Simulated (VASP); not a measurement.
A run of VASP 6.6.1 is set up as follows.

Contents of INCAR:

```
PREC = Accurate
ENCUT = 520
EDIFF = 1E-6
ISMEAR = 0
SIGMA = 0.1
LREAL = False
LASPH = True
NELM = 100
ALGO = Fast
ISIF = 2
LWAVE = False
LCHARG = True
GGA = PS
LELF = True
LVHAR = True
NBANDS = 22
```

Contents of KPOINTS:

```
Automatic mesh
0
Gamma
  14 14 10
```

Contents of POSCAR:

```
ScAl
1.0
    1.5677533350     -5.3814061063      0.0000000000
    1.5677533350      5.3814061063      0.0000000000
    0.0000000000      0.0000000000      4.2397732303
Sc Al
2 2
Direct
    0.8346912219      0.1653087781      0.2500000000
    0.1653087781      0.8346912219      0.7500000000
    0.5682102952      0.4317897048      0.2500000000
    0.4317897048      0.5682102952      0.7500000000
```

Potentials or basis: VASP PAW PBE potentials, release 64 (Sc_sv, Al).

Command:

```bash
$ cat potpaw_PBE.64/Sc_sv/POTCAR potpaw_PBE.64/Al/POTCAR > POTCAR
$ mpirun -np 1 vasp_std > vasp.out
```

Question: What does it give for the band gap on the k mesh?

Answer: Zero (bands 14 and 15 overlap by 1.56 eV).

Question: Estimate the pressure.

Answer: 8.7 GPa.

Question: What does it give for the largest force?

Answer: 0.013 eV/Å.

Forces in eV/Å, atoms in the order of the input:
```
Sc   0.000  0.013  0.000
Sc   0.000 -0.013  0.000
Al   0.000  0.002  0.000
Al   0.000 -0.002  0.000
```

Caveat: the cell stands under pressure; the PAW data sets were made with another functional, which shifts forces and pressure a little.

Time and hardware: the PBEsol single point behind this (4 atoms in its input) took 20 min of wall time on one MPI rank of virtual AMD Turin. The host was shared, so the time is rough.
